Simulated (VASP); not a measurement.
Input of a VASP 6.6.1 run:

INCAR

```
SYSTEM = Ta
PREC = Accurate
ENCUT = 500
EDIFF = 1E-6
ISMEAR = 0
SIGMA = 0.1
LREAL = .FALSE.
LASPH = .TRUE.
NELM = 120
ALGO = Normal
ISIF = 2
LWAVE = .FALSE.
LCHARG = .FALSE.
GGA = PE
NBANDS = 12
GGA_COMPAT = .FALSE.
```

File KPOINTS:

```
Automatic mesh
0
G
  24 24 24
  0 0 0
```

Contents of POSCAR:

```
Ta
1.0
   -1.6512800000      1.6512800000      1.6512800000
    1.6512800000     -1.6512800000      1.6512800000
    1.6512800000      1.6512800000     -1.6512800000
Ta
1
Direct
    0.0000000000      0.0000000000      0.0000000000
```

Potentials or basis: VASP PAW PBE potentials, release 64 (Ta_pv).

Run with:

```sh
$ cat potpaw_PBE.64/Ta_pv/POTCAR > POTCAR
$ mpirun -np 1 vasp_std > vasp.out
```

Question: What does it give for the pressure?

Answer: 3.1 GPa.

Question: What does it give for the band gap on the k mesh?

Answer: Zero (an odd number of electrons rules out a gap without spin polarisation).

Caveat: the cell stands under pressure; spin-orbit coupling is left out, which moves the levels of the heavy elements.

Time and hardware: the PBE single point behind this needed 32 s (wall time) on one MPI rank of Intel Xeon 8481C. The host was shared with other jobs.
